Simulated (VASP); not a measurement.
# Se (Im-3m) in VASP: notebook

Se is run at these levels: PBEsol; tasks: single point.

All numbers are computed with VASP 6.6.1; they aren't measurements. Logs are shortened: lines on timing, memory, paths and dates and some standing lists are left out, and cuts for length are marked.

## Step 1: The cell of the first run

It takes space group Im-3m (No. 229, cubic). The conventional cell has a = 2.826 Å, b = 2.826 Å, c = 2.826 Å, α = 90.00°, β = 90.00°, γ = 90.00°. Within 3.2 Å of Se (site symmetry m-3m) lie 14 Se at 2.45 to 2.83 Å.

This isn't the form of Se at room conditions, which is trigonal, of chains.

## Step 2: Single point, PBEsol

Contents of INCAR:

```
SYSTEM = Se
  ALGO = Normal
  EDIFF = 1E-6
  ENCUT = 500
  GGA = PS
  GGA_COMPAT = .False.
  ISIF = 2
  ISMEAR = 0
  LASPH = .True.
  LCHARG = .False.
  LREAL = .False.
  LWAVE = .False.
  NBANDS = 9
  NELM = 120
  PREC = Accurate
  SIGMA = 0.1
```

Contents of KPOINTS:

```
k-points
0
Gamma
  20 20 20
  0 0 0
```

Contents of POSCAR:

```
Se
1.0
   -1.4132361948      1.4132361948      1.4132361948
    1.4132361948     -1.4132361948      1.4132361948
    1.4132361948      1.4132361948     -1.4132361948
Se
1
Direct
    0.0000000000      0.0000000000      0.0000000000
```

Potentials or basis: VASP PAW PBE potentials, release 64 (Se).

Launch:

```console
> cat potpaw_PBE.64/Se/POTCAR > POTCAR
> mpirun -np 1 vasp_std > vasp.out
```

OUTCAR:

```text
SYSTEM = Se
   EDIFF = 1E-6
   ENCUT = 500
   GGA = PS
   ISIF = 2
   ISMEAR = 0
   LASPH = .True.
   LREAL = .False.
   NELM = 120
   PREC = Accurate

 ion  position               nearest neighbor table
   1  0.000  0.000  0.000-

  LATTYP: Found a body centered cubic cell.
 ALAT       =     2.8264723896

  Lattice vectors:

 A1 = (  -1.4132361948,   1.4132361948,   1.4132361948)
 A2 = (   1.4132361948,  -1.4132361948,   1.4132361948)
 A3 = (   1.4132361948,   1.4132361948,  -1.4132361948)

Analysis of symmetry for initial positions (statically):
=====================================================================
 Subroutine PRICEL returns:
 Original cell was already a primitive cell.

 Routine SETGRP: Setting up the symmetry group for a
 body centered cubic supercell.

 Subroutine GETGRP returns: Found 48 space group operations
 (whereof 48 operations were pure point group operations)
 out of a pool of 48 trial point group operations.

The static configuration has the point symmetry O_h .

Analysis of symmetry for dynamics (positions and initial velocities):
=====================================================================
 Subroutine PRICEL returns:
 Original cell was already a primitive cell.

 Routine SETGRP: Setting up the symmetry group for a
 body centered cubic supercell.

 Subroutine GETGRP returns: Found 48 space group operations
 (whereof 48 operations were pure point group operations)
 out of a pool of 48 trial point group operations.

The dynamic configuration has the point symmetry O_h .

 Subroutine INISYM returns: Found 48 space group operations
 (whereof 48 operations are pure point group operations),
 and found     1 'primitive' translations

----------------------------------------------------------------------------------------

                                     Primitive cell

  volume of cell :      11.2903

  direct lattice vectors                    reciprocal lattice vectors
    -1.413236195  1.413236195  1.413236195     0.000000000  0.353797901  0.353797901
     1.413236195 -1.413236195  1.413236195     0.353797901  0.000000000  0.353797901
     1.413236195  1.413236195 -1.413236195     0.353797901  0.353797901  0.000000000

  length of vectors
     2.447796892  2.447796892  2.447796892     0.500345791  0.500345791  0.500345791

  position of ions in fractional coordinates (direct lattice)
     0.000000000  0.000000000  0.000000000

  ion indices of the primitive-cell ions
   primitive index   ion index
                 1           1

----------------------------------------------------------------------------------------

 KPOINTS: k-points

Automatic generation of k-mesh.
 Grid dimensions read from file:
 generate k-points for:   20   20   20

 Generating k-lattice:

  Cartesian coordinates                     Fractional coordinates (reciprocal lattice)
     0.000000000  0.017689895  0.017689895     0.050000000  0.000000000  0.000000000
     0.017689895  0.000000000  0.017689895     0.000000000  0.050000000  0.000000000
     0.017689895  0.017689895  0.000000000     0.000000000  0.000000000  0.050000000

  Length of vectors
     0.025017290  0.025017290  0.025017290

  Shift w.r.t. Gamma in fractional coordinates (k-lattice)
     0.000000000  0.000000000  0.000000000

 Subroutine IBZKPT returns following result:
 ===========================================

 Found    256 irreducible k-points:

 Following reciprocal coordinates:
            Coordinates               Weight
  0.000000  0.000000  0.000000      1.000000
  0.050000  0.000000  0.000000     12.000000
  0.100000  0.000000  0.000000     12.000000
  0.150000  0.000000  0.000000     12.000000
  0.200000  0.000000  0.000000     12.000000
  0.250000  0.000000  0.000000     12.000000
[... 16 lines left out ...]
  0.200000  0.100000  0.000000     48.000000
  0.250000  0.100000 -0.000000     48.000000
 [... further k-points ...]
   k-points           NKPTS =    256   k-points in BZ     NKDIM =    256   number of bands    NBANDS=      9
   number of dos      NEDOS =    301   number of ions     NIONS =      1
   total plane-waves  NPLWV =   5832
   dimension x,y,z NGX =    18 NGY =   18 NGZ =   18
   dimension x,y,z NGXF=    36 NGYF=   36 NGZF=   36
   ions per type =               1
   NGX,Y,Z   is equivalent  to a cutoff of  12.22, 12.22, 12.22 a.u.
   NGXF,Y,Z  is equivalent  to a cutoff of  24.45, 24.45, 24.45 a.u.
 SYSTEM =  Se
   PREC   = accura    normal or accurate (medium, high low for compatibility)
   ISTART =      0    job   : 0-new  1-cont  2-samecut
   ICHARG =      2    charge: 1-file 2-atom 10-const
   ISPIN  =      1    spin polarized calculation?
   LNONCOLLINEAR =      F non collinear calculations
   LSORBIT =      F    spin-orbit coupling
   LASPH  =      T    aspherical Exc in radial PAW
   ENCUT  =  500.0 eV  36.75 Ry    6.06 a.u.   4.46  4.46  4.46*2*pi/ulx,y,z
   NELM   =    120;   NELMIN=  2; NELMDL= -5     # of ELM steps
   EDIFF  = 0.1E-05   stopping-criterion for ELM
   LREAL  =      F    real-space projection
   EDIFFG = 0.1E-04   stopping-criterion for IOM
   NSW    =      0    number of steps for IOM
   IBRION =     -1    ionic relax: 0-MD 1-quasi-New 2-CG
   NFREE  =      0    steps in history (QN), initial steepest desc. (CG)
   ISIF   =      2    stress and relaxation
   ISYM   =      2    0-nonsym 1-usesym 2-fastsym
   POTIM  = 0.5000    time-step for ionic-motion
   TEBEG  =    0.0;   TEEND  =   0.0 temperature during run
   PSTRESS=    0.0 pullay stress
   NELECT =       6.0000    total number of electrons
   NUPDOWN=      -1.0000    fix difference up-down
   EMIN   =  10.00;   EMAX   =-10.00  energy-range for DOS
   EFERMI =   0.00;   METHOD = LEGACY
   ISMEAR =     0;   SIGMA  =   0.10  broadening in eV -4-tet -1-fermi 0-gaus
   EFERMI_NEDOS =   21; number of points for ismear=-14 and -15
   IALGO  =     38    algorithm
   IMIX   =      4    mixing-type and parameters
     AMIX     =   0.40;   BMIX     =  1.00
     AMIX_MAG =   1.60;   BMIX_MAG =  1.00
  volume/ion in A,a.u.               =      11.29        76.19
  Fermi-wavevector in a.u.,A,eV,Ry     =   1.326042  2.505855 23.924300  1.758386
  Thomas-Fermi vector in A             =   2.455458
   LORBIT       =      0    0 simple, 1 ext, 2 COOP (PROOUT), +10 PAW based schemes
   GGA     = PS    functional components
   LHFCALC =     F    Hartree Fock is set to
   AEXX    =    0.0000 exact exchange contribution
   IVDW    =     0    specifies the selected vdW correction
   LEPSILON=     F    determine dielectric tensor
   LRPA    =     F    only Hartree local field effects (RPA)
 non-spin polarized calculation
 Gauss-broadening in eV      SIGMA  =   0.10
  energy-cutoff  :      500.00
  volume of cell :       11.29
 maximum number of plane-waves:       321
 NGX is ok and might be reduce to    18

 number of electron       6.0000000 magnetization

 Free energy of the ion-electron system (eV)
  ---------------------------------------------------
  ext. energy  EPLUGINS =         0.00000000
  ---------------------------------------------------
  free energy    TOTEN  =        -1.06300286 eV

  energy without entropy =       -1.06064403  energy(sigma->0) =       -1.06182345

 E-fermi :  14.8682     XC(G=0): -13.5281

 val. band max:       14.8666691844   @ k =  -0.4500   0.4500   0.2000
 cond. band min:      14.8826484108   @ k =   0.2500   0.2000   0.0500
 fundamental gap:      0.0159792264
 Fermi energy:        14.8681854694

 k-point     1 :       0.0000    0.0000    0.0000
  band No.  band energies     occupation
      1      -8.8720      2.00000
      2      22.2294      0.00000
      3      22.2294      0.00000
      4      22.2294      0.00000
      5      28.8342      0.00000
      6      28.8342      0.00000
      7      28.8342      0.00000
      8      32.5707      0.00000
      9      32.5707      0.00000

 k-point     2 :       0.0500    0.0000    0.0000
  band No.  band energies     occupation
      1      -8.7786      2.00000
      2      21.4722      0.00000
      3      21.8147      0.00000
      4      22.1346      0.00000
      5      28.3034      0.00000
      6      28.6505      0.00000
      7      29.4045      0.00000
      8      31.2289      0.00000
      9      31.7699      0.00000

 k-point     3 :       0.1000    0.0000    0.0000
  band No.  band energies     occupation
      1      -8.4986      2.00000
      2      19.5862      0.00000
      3      20.8592      0.00000
      4      21.8580      0.00000
      5      27.2395      0.00000
      6      27.7626      0.00000
      7      30.8280      0.00000
      8      31.0783      0.00000
      9      31.1357      0.00000

 k-point     4 :       0.1500    0.0000    0.0000
  band No.  band energies     occupation
      1      -8.0322      2.00000
      2      17.1659      0.00000
      3      19.7458      0.00000
      4      21.4299      0.00000
      5      26.1230      0.00000
      6      26.6376      0.00000
      7      30.9012      0.00000
      8      31.6074      0.00000
      9      32.7214      0.00000
[... 205 lines left out ...]
 k-point    22 :       0.1500    0.1000    0.0000
  band No.  band energies     occupation
      1      -7.1009      2.00000
      2      14.4664      2.00000
      3      16.9625      0.00000
      4      19.7646      0.00000
      5      25.8284      0.00000
      6      26.9988      0.00000
      7      30.2773      0.00000
      8      33.1385      0.00000
      9      35.1391      0.00000

 k-point    23 :       0.2000    0.1000    0.0000
  band No.  band energies     occupation
      1      -6.2654      2.00000
      2      12.0623      2.00000
      3      15.8149      0.00000
      4      19.0753      0.00000
      5      25.1614      0.00000
      6      26.8103      0.00000
      7      30.3685      0.00000
      8      34.8038      0.00000
      9      36.4571      0.00000

 k-point    24 :       0.2500    0.1000   -0.0000
  band No.  band energies     occupation
      1      -5.2491      2.00000
      2       9.6272      2.00000
      3      14.9191      0.47176
      4      18.4582      0.00000
      5      24.5354      0.00000
      6      26.5983      0.00000
      7      30.7568      0.00000
      8      36.3343      0.00000
      9      38.2744      0.00000

 [... further k-points ...]

------------------------ aborting loop because EDIFF is reached ----------------------------------------

  FORCE on cell =-STRESS in cart. coord.  units (eV):
  Direction    XX          YY          ZZ          XY          YZ          ZX
  --------------------------------------------------------------------------------------
  -------------------------------------------------------------------------------------
  Total       10.6142590     10.6142590     10.6142590     -0.0000000      0.0000000      0.0000000
  in kB     1506.2463761   1506.2463761   1506.2463761     -0.0000000      0.0000000      0.0000000
  external PRESSURE =    1506.2463761 kB  Pullay stress =       0.0000000 kB

 VOLUME and BASIS-vectors are now :
 -----------------------------------------------------------------------------
  energy-cutoff  :      500.00
  volume of cell :       11.29
      direct lattice vectors                 reciprocal lattice vectors
    -1.413236195  1.413236195  1.413236195     0.000000000  0.353797901  0.353797901
     1.413236195 -1.413236195  1.413236195     0.353797901  0.000000000  0.353797901
     1.413236195  1.413236195 -1.413236195     0.353797901  0.353797901  0.000000000

 POSITION                                       TOTAL-FORCE (eV/Angst)
 -----------------------------------------------------------------------------------
      0.00000      0.00000      0.00000        -0.000000      0.000000      0.000000
 -----------------------------------------------------------------------------------
    total drift:                                0.000000     -0.000000      0.000000

  FREE ENERGIE OF THE ION-ELECTRON SYSTEM (eV)
  ---------------------------------------------------
  free  energy   TOTEN  =        -1.0630028581 eV

  energy  without entropy=       -1.0606440346  energy(sigma->0) =       -1.06182345
```

It took 24 s on 1 thread of Intel Xeon 8481C, shared host; peak memory 0.14 GiB.

Results:

- Free energy: -1.0630 eV
- Pressure: 150.6 GPa
- Band gap on the k mesh: zero (bands 3 and 4 overlap by 15.63 eV)

Levels at points of the mesh, in eV from the Fermi level:
| k point | band 1 | band 2 | band 3 | band 4 | band 5 | band 6 | band 7 | band 8 |
| --- | --- | --- | --- | --- | --- | --- | --- | --- |
| (0.00, 0.00, 0.00) | -23.74 | 7.36 | 7.36 | 7.36 | 13.97 | 13.97 | 13.97 | 17.70 |
| (0.50, 0.00, 0.00) | -15.51 | -13.08 | 0.47 | 3.92 | 7.29 | 7.96 | 21.86 | 23.82 |
| (0.50, 0.50, 0.50) | -7.99 | -6.34 | -6.34 | -6.34 | 0.32 | 0.32 | 30.07 | 30.07 |

Caveat: the cell stands under pressure; the PAW data sets were made with another functional, which shifts forces and pressure a little.

## Step 3: Single point, PBEsol

This run uses another cell than the first one, of 19.77 Å³/atom.

Contents of INCAR:

```
ALGO = Normal
EDIFF = 1E-6
ENCUT = 500
GGA = PS
GGA_COMPAT = False
ISIF = 2
ISMEAR = 0
LASPH = True
LCHARG = False
LREAL = False
LWAVE = False
NBANDS = 9
NELM = 120
PREC = Accurate
SIGMA = 0.1
```

Contents of KPOINTS:

```
k-points
0
Gamma
  8 8 8
```

Contents of POSCAR:

```
Se
1.0
   -1.7034486149      1.7034486149      1.7034486149
    1.7034486149     -1.7034486149      1.7034486149
    1.7034486149      1.7034486149     -1.7034486149
Se
1
Direct
    0.0000000000      0.0000000000      0.0000000000
```

Potentials or basis: VASP PAW PBE potentials, release 64 (Se).

Launch:

```console
> cat potpaw_PBE.64/Se/POTCAR > POTCAR
> mpirun -np 1 vasp_std > vasp.out
```

Run time: 4.9 s. Hardware: 1 thread of Intel Xeon 8481C, shared host; peak memory 0.13 GiB.

The run converged. Its results:

```
Free energy            : -3.4340 eV
Pressure               : -2.7 GPa
Band gap on the k mesh : zero (bands 3 and 4 overlap by 7.03 eV)
```

Levels at points of the mesh, in eV from the Fermi level:
| k point | band 1 | band 2 | band 3 | band 4 | band 5 | band 6 | band 7 | band 8 |
| --- | --- | --- | --- | --- | --- | --- | --- | --- |
| (0.00, 0.00, 0.00) | -16.17 | 3.34 | 3.34 | 3.34 | 11.60 | 12.67 | 12.67 | 12.67 |
| (0.50, 0.00, 0.00) | -12.57 | -6.68 | 0.27 | 2.42 | 7.07 | 8.48 | 17.66 | 18.38 |
| (0.50, 0.50, 0.50) | -10.07 | -3.12 | -3.12 | -3.12 | 4.09 | 4.09 | 23.13 | 23.13 |

Caveat: the PAW data sets were made with another functional, which shifts forces and pressure a little.

The gap in the log of VASP goes by the Fermi energy; the results here count the filled bands.